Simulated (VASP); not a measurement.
A run of VASP 6.6.1 is set up as follows.

File INCAR:

```
SYSTEM = Mg
ALGO = Normal ; EDIFF = 1E-6
ENCUT = 520 ; GGA = PE
ISIF = 2 ; ISMEAR = -1
LASPH = .TRUE. ; LCHARG = .FALSE.
LREAL = .FALSE. ; LWAVE = .FALSE.
NBANDS = 9 ; NELM = 60
PREC = Accurate ; SIGMA = 0.05
```

Contents of KPOINTS:

```
k-points
0
G
  16 16 16
  0 0 0
```

Contents of POSCAR:

```
Mg
1.0
   -2.5391703954      2.5391703954      1.3568664361
    2.5391703954     -2.5391703954      1.3568664361
    2.5391703954      2.5391703954     -1.3568664361
Mg
2
Direct
   -0.3750000000     -0.1250000000     -0.2500000000
    0.3750000000      0.1250000000      0.2500000000
```

Potentials or basis: VASP PAW PBE potentials, release 64 (Mg).

Command:

```bash
$ cat potpaw_PBE.64/Mg/POTCAR > POTCAR
$ mpirun -np 1 vasp_std > vasp.out
```

Task: Predict the pressure.

Result: 21.1 GPa.

Task: Predict the band gap on the k mesh.

Result: Zero (bands 2 and 3 overlap by 6.34 eV).

Caveat: the cell stands under pressure.

Timing: the PBE single point behind this (2 atoms in its input) needed 2.2 min (wall time) on one MPI rank of Intel Xeon Platinum 8488C (Sapphire Rapids). The host was shared with other jobs, which can slow a run.
